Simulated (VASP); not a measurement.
Cu: single point with r2SCAN

Crystal: Cu.

```
CELL_PARAMETERS angstrom
-1.44279 1.44279 1.37608
1.44279 -1.44279 1.37608
1.44279 1.44279 -1.37608
ATOMIC_POSITIONS crystal
Cu 0.00000 0.00000 0.00000
```

```yaml
Program: VASP 6.6.1
Task: single point
Functional: r2SCAN
Potentials_or_basis: VASP PAW PBE potentials, release 64 (Cu)
Cutoff: 520 eV
k_mesh: 20 × 20 × 20
Occupations: methfessel-paxton, width 0.1 eV
Spin: no spin polarisation
Dipole_correction: no
Further_INCAR_settings: ALGO = Normal; EDIFF = 1e-06; NBANDS = 12
```

The pressure is 1.0 GPa and the band gap on the k mesh is zero (an odd number of electrons rules out a gap without spin polarisation).

Stress tensor (GPa, compression positive):
```
1.11 0.00 0.00
0.00 1.11 0.00
0.00 0.00 0.65
```

Levels at points of the mesh, in eV from the Fermi level:
```csv
k point,band 3,band 4,band 5,band 6,band 7,band 8,band 9,band 10
"(0.00, 0.00, 0.00)",-3.24,-3.24,-2.37,-2.17,25.85,25.85,27.17,30.15
"(0.50, 0.00, 0.00)",-2.28,-2.06,-1.46,-0.55,4.95,18.13,18.40,22.13
"(0.50, 0.50, 0.00)",-2.43,-2.20,-1.49,-0.94,4.41,19.40,19.89,23.37
"(0.50, 0.50, 0.50)",-1.66,-1.66,-1.61,8.18,8.18,10.11,13.72,14.43
```

Run time: 2.9 min on 1 thread of Intel(R) Xeon(R) Platinum 8488C (Sapphire Rapids), on a shared host, peak memory 0.19 GiB.

Caveat: the PAW data sets were made with another functional, which shifts forces and pressure a little.
